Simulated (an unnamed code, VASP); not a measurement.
# SnO in VASP and in the unnamed code

```
Sn O
1.0
     3.86716    0.00000    0.00000
     0.00000    3.86716    0.00000
     0.00000    0.00000    5.07193
Sn O
2 2
Direct
  0.95689 0.47846 0.22849
  0.54311 0.02154 0.77151
  0.00464 0.99768 0.00000
  0.49536 0.50232 0.00000
```

Change from the starting cell: mode 4 frozen in at -0.167 Å and mode 5 at -0.083 Å (largest displacements).

Alike in both runs: task single point; functional PBE; k mesh 10 × 10 × 8; occupations gaussian, width 0.05 eV; no spin polarisation.

|  | VASP | unnamed code |
| --- | --- | --- |
| version | VASP 6.6.1 | unnamed code |
| potentials or method | VASP PAW PBE potentials, release 64 (Sn_d, O) | scalar-relativistic, plane waves, PAW |
| plane-wave cutoff (eV) | 520 | 520 |
| valence electrons in the cell | 40 | 40 |

The unnamed code gave:

```
gap on the k mesh at the Fermi level (eV)                     : 0.55
least direct gap on the mesh (eV)                             : 1.89
pressure (GPa)                                                : 1.5
traceless stress, the component that is largest in VASP (GPa) : 3.60
rms of the force components (eV/Å)                            : 0.411
```

Estimate VASP's values.

gap on the k mesh at the Fermi level (eV): 0.56; least direct gap on the mesh (eV): 1.86; pressure (GPa): 1.7; traceless stress, the component that is largest in VASP (GPa): 3.74; rms of the force components (eV/Å): 0.435.

Atom by atom the forces differ by 0.041 eV/Å (rms over components). The functional is the same, so the differences come from potentials, cutoffs and numerics.

How long it took:

|  | VASP | unnamed code |
| --- | --- | --- |
| wall time | not given | 52 s |
| run on | 1 core | 1 thread |
| processor | Intel Xeon 8259CL | Intel Xeon Platinum 8259CL (Skylake/Cascade Lake) |
| launch command | `mpirun -np 1 vasp_std > vasp.out` | `dft run input.yaml --threads 1 --pin off --max-ram 2048MiB --backend cpu --events-out ev --progress --plain --runs-dir out` |

Each run was timed once on a host shared with other jobs, which can slow it. A run may also have computed things that aren't shown. The unnamed code was a development build. These times show the scale of the cost.
